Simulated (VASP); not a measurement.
# Mg2Zn3O (P6_3/mmc) in VASP: notebook

Mg2Zn3O is run at these levels: PBE; tasks: relaxation of cell and atoms, single point.

Program: VASP 6.6.1. These are calculated values, not measurements. Logs are shortened: lines on timing, memory, paths and dates and some standing lists are left out, and cuts for length are marked.

### Step 1. The cell of the first run

The structure is hexagonal, space group P6_3/mmc (No. 194). Conventional cell: a = 2.900 Å, b = 2.900 Å, c = 22.800 Å, α = 90.00°, β = 90.00°, γ = 120.00°. Within 2.7 Å of Mg (site symmetry 3m) lie 3 O at 2.06 Å. Within 3.6 Å of Zn (site symmetry 3m) lie 9 Zn at 2.74 to 2.90 Å and 3 Mg at 2.87 Å and 1 O at 3.53 Å. Within 3.6 Å of Zn (site symmetry -6m2) lie 12 Zn at 2.74 to 2.90 Å. Within 2.7 Å of O (site symmetry -3m) lie 6 Mg at 2.06 Å.

### Step 2. Relaxation of cell and atoms, PBE

File INCAR:

```
SYSTEM = Mg2Zn3O
PREC = Accurate ; ENCUT = 600
EDIFF = 1E-6 ; ISMEAR = 0
SIGMA = 0.2 ; LREAL = .FALSE.
LASPH = .TRUE. ; NELM = 60
ALGO = Normal ; ISIF = 3
LWAVE = .FALSE. ; LCHARG = .FALSE.
GGA = PE ; IBRION = 2
NSW = 36 ; EDIFFG = -0.08
```

File KPOINTS:

```
regular mesh
0
G
  6 6 1
  0 0 0
```

File POSCAR:

```
Mg2Zn3O
1.0
    2.9000000000      0.0000000000      0.0000000000
   -1.4500000000      2.5114736700      0.0000000000
    0.0000000000      0.0000000000     22.8000000000
Mg Zn O
4 6 2
Direct
    0.6666666700      0.3333333300      0.5525000000
    0.3333333300      0.6666666700      0.4475000000
    0.3333333300      0.6666666700      0.0525000000
    0.6666666700      0.3333333300      0.9475000000
    0.0000000000      0.0000000000      0.8450000000
    0.3333333300      0.6666666700      0.7500000000
    0.0000000000      0.0000000000      0.6550000000
    0.0000000000      0.0000000000      0.3450000000
    0.6666666700      0.3333333300      0.2500000000
    0.0000000000      0.0000000000      0.1550000000
    0.0000000000      0.0000000000      0.5000000000
    0.0000000000      0.0000000000      0.0000000000
```

Potentials or basis: VASP PAW PBE potentials, release 64 (Mg, Zn, O).

Launch:

```console
cat potpaw_PBE.64/Mg/POTCAR potpaw_PBE.64/Zn/POTCAR potpaw_PBE.64/O/POTCAR > POTCAR
mpirun -np 1 vasp_std > vasp.out
```

OUTCAR:

```text
SYSTEM = Mg2Zn3O
   PREC = Accurate
   ENCUT = 600
   EDIFF = 1E-6
   ISMEAR = 0
   LREAL = .FALSE.
   LASPH = .TRUE.
   NELM = 60
   ISIF = 3
   GGA = PE
   IBRION = 2
   NSW = 36
   EDIFFG = -0.08

 ion  position               nearest neighbor table
   1  0.667  0.333  0.553-  11 2.06  11 2.06  11 2.06   7 2.87   7 2.87   7 2.87   2 2.92   2 2.92
                             2 2.92
   2  0.333  0.667  0.447-  11 2.06  11 2.06  11 2.06   8 2.87   8 2.87   8 2.87   1 2.92   1 2.92
                             1 2.92
   3  0.333  0.667  0.053-  12 2.06  12 2.06  12 2.06  10 2.87  10 2.87  10 2.87   4 2.92   4 2.92
                             4 2.92
   4  0.667  0.333  0.947-  12 2.06  12 2.06  12 2.06   5 2.87   5 2.87   5 2.87   3 2.92   3 2.92
                             3 2.92
   5  0.000  0.000  0.845-   6 2.74   6 2.74   6 2.74   4 2.87   4 2.87   4 2.87
   6  0.333  0.667  0.750-   5 2.74   7 2.74   5 2.74   7 2.74   5 2.74   7 2.74
   7  0.000  0.000  0.655-   6 2.74   6 2.74   6 2.74   1 2.87   1 2.87   1 2.87
   8  0.000  0.000  0.345-   9 2.74   9 2.74   9 2.74   2 2.87   2 2.87   2 2.87
   9  0.667  0.333  0.250-   8 2.74  10 2.74   8 2.74  10 2.74   8 2.74  10 2.74
  10  0.000  0.000  0.155-   9 2.74   9 2.74   9 2.74   3 2.87   3 2.87   3 2.87
  11  0.000  0.000  0.500-   1 2.06   2 2.06   2 2.06   1 2.06   1 2.06   2 2.06
  12  0.000  0.000  0.000-   3 2.06   4 2.06   3 2.06   4 2.06   4 2.06   3 2.06

  LATTYP: Found a hexagonal cell.
 ALAT       =     2.9000000000
 C/A-ratio  =     7.8620689655

  Lattice vectors:

 A1 = (   2.9000000000,   0.0000000000,   0.0000000000)
 A2 = (  -1.4500000000,   2.5114736700,   0.0000000000)
 A3 = (   0.0000000000,   0.0000000000,  22.8000000000)

Analysis of symmetry for initial positions (statically):
=====================================================================
 Subroutine PRICEL returns:
 Original cell was already a primitive cell.

 Routine SETGRP: Setting up the symmetry group for a
 hexagonal supercell.

 Subroutine GETGRP returns: Found 24 space group operations
 (whereof 12 operations were pure point group operations)
 out of a pool of 24 trial point group operations.

The static configuration has the point symmetry D_3d.
 The point group associated with its full space group is D_6h.

Analysis of symmetry for dynamics (positions and initial velocities):
=====================================================================
 Subroutine PRICEL returns:
 Original cell was already a primitive cell.

 Routine SETGRP: Setting up the symmetry group for a
 hexagonal supercell.

 Subroutine GETGRP returns: Found 24 space group operations
 (whereof 12 operations were pure point group operations)
 out of a pool of 24 trial point group operations.

The dynamic configuration has the point symmetry D_3d.
 The point group associated with its full space group is D_6h.

 Subroutine INISYM returns: Found 24 space group operations
 (whereof 12 operations are pure point group operations),
 and found     1 'primitive' translations

----------------------------------------------------------------------------------------

                                     Primitive cell

  volume of cell :     166.0586

  direct lattice vectors                    reciprocal lattice vectors
     2.900000000  0.000000000  0.000000000     0.344827586  0.199086300  0.000000000
    -1.450000000  2.511473670  0.000000000     0.000000000  0.398172600  0.000000000
     0.000000000  0.000000000 22.800000000     0.000000000  0.000000000  0.043859649

  length of vectors
     2.900000000  2.899999999 22.800000000     0.398172599  0.398172600  0.043859649

  position of ions in fractional coordinates (direct lattice)
     0.666666670  0.333333330  0.552500000
     0.333333330  0.666666670  0.447500000
     0.333333330  0.666666670  0.052500000
     0.666666670  0.333333330  0.947500000
     0.000000000  0.000000000  0.845000000
     0.333333330  0.666666670  0.750000000
     0.000000000  0.000000000  0.655000000
     0.000000000  0.000000000  0.345000000
     0.666666670  0.333333330  0.250000000
     0.000000000  0.000000000  0.155000000
     0.000000000  0.000000000  0.500000000
     0.000000000  0.000000000  0.000000000

  ion indices of the primitive-cell ions
   primitive index   ion index
                 1           1
                 2           2
                 3           3
                 4           4
                 5           5
                 6           6
                 7           7
                 8           8
                 9           9
                10          10
                11          11
                12          12

----------------------------------------------------------------------------------------

 KPOINTS: regular mesh

Automatic generation of k-mesh.
 Grid dimensions read from file:
 generate k-points for:    6    6    1

 Generating k-lattice:

  Cartesian coordinates                     Fractional coordinates (reciprocal lattice)
     0.057471264  0.033181050  0.000000000     0.166666667  0.000000000  0.000000000
     0.000000000  0.066362100  0.000000000     0.000000000  0.166666667  0.000000000
     0.000000000  0.000000000  0.043859649     0.000000000  0.000000000  1.000000000

  Length of vectors
     0.066362100  0.066362100  0.043859649

  Shift w.r.t. Gamma in fractional coordinates (k-lattice)
     0.000000000  0.000000000  0.000000000

 Subroutine IBZKPT returns following result:
 ===========================================

 Found      7 irreducible k-points:

 Following reciprocal coordinates:
            Coordinates               Weight
  0.000000  0.000000  0.000000      1.000000
  0.166667  0.000000  0.000000      6.000000
  0.333333  0.000000  0.000000      6.000000
  0.500000 -0.000000  0.000000      3.000000
  0.166667  0.166667  0.000000      6.000000
  0.333333  0.166667  0.000000     12.000000
  0.333333  0.333333  0.000000      2.000000
   k-points           NKPTS =      7   k-points in BZ     NKDIM =      7   number of bands    NBANDS=     55
   number of dos      NEDOS =    301   number of ions     NIONS =     12
   total plane-waves  NPLWV = 110592
   dimension x,y,z NGX =    24 NGY =   24 NGZ =  192
   dimension x,y,z NGXF=    48 NGYF=   48 NGZF=  384
   ions per type =               4   6   2
   NGX,Y,Z   is equivalent  to a cutoff of  13.76, 13.76, 14.00 a.u.
   NGXF,Y,Z  is equivalent  to a cutoff of  27.52, 27.52, 28.00 a.u.
 SYSTEM =  Mg2Zn3O
   PREC   = accura    normal or accurate (medium, high low for compatibility)
   ISTART =      0    job   : 0-new  1-cont  2-samecut
   ICHARG =      2    charge: 1-file 2-atom 10-const
   ISPIN  =      1    spin polarized calculation?
   LNONCOLLINEAR =      F non collinear calculations
   LSORBIT =      F    spin-orbit coupling
   LASPH  =      T    aspherical Exc in radial PAW
   ENCUT  =  600.0 eV  44.10 Ry    6.64 a.u.   5.79  5.79 45.54*2*pi/ulx,y,z
   NELM   =     60;   NELMIN=  2; NELMDL= -5     # of ELM steps
   EDIFF  = 0.1E-05   stopping-criterion for ELM
   LREAL  =      F    real-space projection
   EDIFFG = -.8E-01   stopping-criterion for IOM
   NSW    =     36    number of steps for IOM
   IBRION =      2    ionic relax: 0-MD 1-quasi-New 2-CG
   NFREE  =      1    steps in history (QN), initial steepest desc. (CG)
   ISIF   =      3    stress and relaxation
   ISYM   =      2    0-nonsym 1-usesym 2-fastsym
   POTIM  = 0.5000    time-step for ionic-motion
   TEBEG  =    0.0;   TEEND  =   0.0 temperature during run
   PSTRESS=    0.0 pullay stress
   NELECT =      92.0000    total number of electrons
   NUPDOWN=      -1.0000    fix difference up-down
   EMIN   =  10.00;   EMAX   =-10.00  energy-range for DOS
   EFERMI =   0.00;   METHOD = LEGACY
   ISMEAR =     0;   SIGMA  =   0.20  broadening in eV -4-tet -1-fermi 0-gaus
   EFERMI_NEDOS =   21; number of points for ismear=-14 and -15
   IALGO  =     38    algorithm
   IMIX   =      4    mixing-type and parameters
     AMIX     =   0.40;   BMIX     =  1.00
     AMIX_MAG =   1.60;   BMIX_MAG =  1.00
  volume/ion in A,a.u.               =      13.84        93.38
  Fermi-wavevector in a.u.,A,eV,Ry     =   1.344571  2.540870 24.597566  1.807870
  Thomas-Fermi vector in A             =   2.472554
   LORBIT       =      0    0 simple, 1 ext, 2 COOP (PROOUT), +10 PAW based schemes
   GGA     = PE    functional components
   LHFCALC =     F    Hartree Fock is set to
   AEXX    =    0.0000 exact exchange contribution
   IVDW    =     0    specifies the selected vdW correction
   LEPSILON=     F    determine dielectric tensor
   LRPA    =     F    only Hartree local field effects (RPA)
 conjugate gradient relaxation of ions
 non-spin polarized calculation
 Gauss-broadening in eV      SIGMA  =   0.20
  energy-cutoff  :      600.00
  volume of cell :      166.06
 maximum number of plane-waves:      5560
 NGX is ok and might be reduce to    24

--------------------------------------- Ionic step        1  -------------------------------------------

 number of electron      92.0000043 magnetization

 Free energy of the ion-electron system (eV)
  ---------------------------------------------------
  ext. energy  EPLUGINS =         0.00000000
  ---------------------------------------------------
  free energy    TOTEN  =       -31.14391363 eV

  energy without entropy =      -31.05498617  energy(sigma->0) =      -31.09944990

------------------------ aborting loop because EDIFF is reached ----------------------------------------

  FORCE on cell =-STRESS in cart. coord.  units (eV):
  Direction    XX          YY          ZZ          XY          YZ          ZX
  --------------------------------------------------------------------------------------
  -------------------------------------------------------------------------------------
  Total        8.3359646      8.3359646      2.6313343      0.0000000      0.0000000     -0.0000000
  in kB       80.4275741     80.4275741     25.3878041      0.0000000      0.0000000     -0.0000000
  external PRESSURE =      62.0809841 kB  Pullay stress =       0.0000000 kB
[... 307 lines left out ...]
  energy  without entropy=      -31.7354089212  energy(sigma->0) =      -31.75370965

--------------------------------------- Ionic step        8  -------------------------------------------

 number of electron      92.0000060 magnetization

 Free energy of the ion-electron system (eV)
  ---------------------------------------------------
  ext. energy  EPLUGINS =         0.00000000
  ---------------------------------------------------
  free energy    TOTEN  =       -31.77675095 eV

  energy without entropy =      -31.73794401  energy(sigma->0) =      -31.75734748

 E-fermi :   3.5653     XC(G=0): -10.5880

 val. band max:        3.5119795426   @ k =   0.3333   0.3333   0.0000
 cond. band min:       3.6424581104   @ k =   0.5000  -0.0000   0.0000
 fundamental gap:      0.1304785678
 Fermi energy:         3.5652711657

 k-point     1 :       0.0000    0.0000    0.0000
  band No.  band energies     occupation
      1     -16.6486      2.00000
      2     -16.6485      2.00000
      3      -5.5905      2.00000
      4      -5.5037      2.00000
      5      -4.6649      2.00000
      6      -4.2379      2.00000
[... 434 lines left out ...]
  FREE ENERGIE OF THE ION-ELECTRON SYSTEM (eV)
  ---------------------------------------------------
  free  energy   TOTEN  =       -31.7767509544 eV

  energy  without entropy=      -31.7379440124  energy(sigma->0) =      -31.75734748

 reached required accuracy - stopping structural energy minimisation
```

It used 370 s of CPU time on 1 thread of Intel(R) Xeon(R) Platinum 8488C (Sapphire Rapids), with other jobs on the host.

What came out:

- Free energy: -31.7768 eV
- Relaxed volume: 14.81 Å³/atom
- Relaxed cell: a = 3.035 Å, b = 3.035 Å, c = 22.279 Å, α = 90.00°, β = 90.00°, γ = 120.00°
- Space group after relaxing (to 0.1 Å): P6_3/mmc (No. 194)
- Energy gained by relaxing: 52.7 meV/atom
- Ionic steps: 8
- Pressure after relaxing: -0.2 GPa
- Largest force after relaxing: 0.034 eV/Å
- Band gap on the k mesh: zero (bands 46 and 47 overlap by 0.83 eV)

Forces on the atoms (eV/Å):
```
Mg   0.000  0.000 -0.034
Mg   0.000  0.000  0.034
Mg   0.000  0.000 -0.034
Mg   0.000  0.000  0.034
Zn   0.000  0.000 -0.024
Zn   0.000  0.000  0.000
Zn   0.000  0.000  0.024
Zn   0.000  0.000 -0.024
Zn   0.000  0.000  0.000
Zn   0.000  0.000  0.024
O    0.000  0.000  0.000
O    0.000  0.000  0.000
```

The path:
```csv
step,energy change (eV),largest force (eV/Å),pressure (GPa),volume (Å³)
1,0.0000,1.3225,6.21,166.06
2,-0.4447,0.3528,-0.81,179.25
3,-0.4451,0.3581,-1.02,179.76
4,-0.5427,0.3531,-0.63,179.06
5,-0.5825,0.3073,-0.11,178.21
6,-0.6128,0.2011,0.03,177.65
7,-0.6281,0.0722,0.21,176.93
8,-0.6328,0.0339,-0.19,177.69
```

Final structure:
```cif
data_structure
_symmetry_space_group_name_H-M 'P 1'
_symmetry_Int_Tables_number 1
_cell_length_a 3.0347
_cell_length_b 3.0347
_cell_length_c 22.2792
_cell_angle_alpha 90.000
_cell_angle_beta 90.000
_cell_angle_gamma 120.000
_cell_volume 177.69
loop_
_atom_site_label
_atom_site_type_symbol
_atom_site_fract_x
_atom_site_fract_y
_atom_site_fract_z
_atom_site_occupancy
Mg1 Mg 0.66667 0.33333 0.55698 1
Mg2 Mg 0.33333 0.66667 0.44302 1
Mg3 Mg 0.33333 0.66667 0.05698 1
Mg4 Mg 0.66667 0.33333 0.94302 1
Zn1 Zn 0.00000 0.00000 0.84019 1
Zn2 Zn 0.33333 0.66667 0.75000 1
Zn3 Zn 0.00000 0.00000 0.65981 1
Zn4 Zn 0.00000 0.00000 0.34019 1
Zn5 Zn 0.66667 0.33333 0.25000 1
Zn6 Zn 0.00000 0.00000 0.15981 1
O1 O 0.00000 0.00000 0.50000 1
O2 O 0.00000 0.00000 0.00000 1
```

Levels at points of the mesh, in eV from the Fermi level:
| k point | band 44 | band 45 | band 46 | band 47 | band 48 | band 49 |
| --- | --- | --- | --- | --- | --- | --- |
| (0.00, 0.00, 0.00) | -4.00 | -3.17 | -1.83 | 0.19 | 1.70 | 2.45 |
| (0.50, 0.00, 0.00) | -1.89 | -1.62 | -1.28 | -0.62 | 0.08 | 0.62 |

Caveat: the k points lie up to 0.40 Å⁻¹ apart in the final cell, too coarse for converged energies and pressures of a metal; the relaxation stopped at a loose force limit of 0.08 eV/Å, so its end isn't a converged minimum.

### Step 3. Single point, PBE

This run uses another cell than the first one, of 14.71 Å³/atom.

File INCAR:

```
  PREC = Accurate
  ENCUT = 520
  EDIFF = 1E-6
  ISMEAR = 0
  SIGMA = 0.1
  LREAL = F
  LASPH = T
  NELM = 80
  ALGO = Normal
  ISIF = 2
  LWAVE = F
  LCHARG = T
  GGA = PE
  LELF = T
  LVHAR = T
  NBANDS = 58
```

File KPOINTS:

```
Automatic mesh
0
Gamma
  12 12 2
```

File POSCAR:

```
Mg2Zn3O
1.0
    3.0078083022      0.0000000000      0.0000000000
   -1.5039041511      2.6048383995      0.0000000000
    0.0000000000      0.0000000000     22.5268515274
Mg Zn O
4 6 2
Direct
    0.6666666667      0.3333333333      0.5564699632
    0.3333333333      0.6666666667      0.4435300368
    0.3333333333      0.6666666667      0.0564699632
    0.6666666667      0.3333333333      0.9435300368
    0.0000000000      0.0000000000      0.8424396809
    0.3333333333      0.6666666667      0.7500000000
    0.0000000000      0.0000000000      0.6575603191
    0.0000000000      0.0000000000      0.3424396809
    0.6666666667      0.3333333333      0.2500000000
    0.0000000000      0.0000000000      0.1575603191
    0.0000000000      0.0000000000      0.5000000000
    0.0000000000      0.0000000000      0.0000000000
```

Potentials or basis: VASP PAW PBE potentials, release 64 (Mg, Zn, O).

Launch:

```console
cat potpaw_PBE.64/Mg/POTCAR potpaw_PBE.64/Zn/POTCAR potpaw_PBE.64/O/POTCAR > POTCAR
mpirun -np 1 vasp_std > vasp.out
```

Run time: 5.1 min. Hardware: 1 thread of Intel Xeon Platinum 8488C (Sapphire Rapids), shared host; peak memory 0.49 GiB.

It converged, with:

- Free energy: -31.8250 eV
- Pressure: 0.0 GPa
- Largest force: 0.021 eV/Å
- Band gap on the k mesh: zero (bands 46 and 47 overlap by 1.57 eV)

Forces in eV/Å, atoms in the order of the input:
```
Mg   0.000  0.000 -0.021
Mg   0.000  0.000  0.021
Mg   0.000  0.000 -0.021
Mg   0.000  0.000  0.021
Zn   0.000  0.000  0.017
Zn   0.000  0.000  0.000
Zn   0.000  0.000 -0.017
Zn   0.000  0.000  0.017
Zn   0.000  0.000  0.000
Zn   0.000  0.000 -0.017
O    0.000  0.000  0.000
O    0.000  0.000  0.000
```

Stress tensor (GPa, compression positive):
```
-0.06  0.00  0.00
 0.00 -0.06  0.00
 0.00  0.00  0.02
```

Levels at points of the mesh, in eV from the Fermi level:
| k point | band 43 | band 44 | band 45 | band 46 | band 47 | band 48 | band 49 | band 50 |
| --- | --- | --- | --- | --- | --- | --- | --- | --- |
| (0.00, 0.00, 0.00) | -4.20 | -4.20 | -3.52 | -2.22 | -0.11 | 1.51 | 1.97 | 4.09 |
| (0.50, 0.00, 0.00) | -2.32 | -2.11 | -1.81 | -1.48 | -0.85 | -0.17 | 0.34 | 0.85 |
| (0.00, 0.00, 0.50) | -4.20 | -4.20 | -2.80 | -2.80 | 0.53 | 0.53 | 3.02 | 3.02 |
| (0.50, 0.00, 0.50) | -2.21 | -2.21 | -1.68 | -1.68 | -0.50 | -0.50 | 0.53 | 0.53 |

The gap in the log of VASP goes by the Fermi energy; the results here count the filled bands.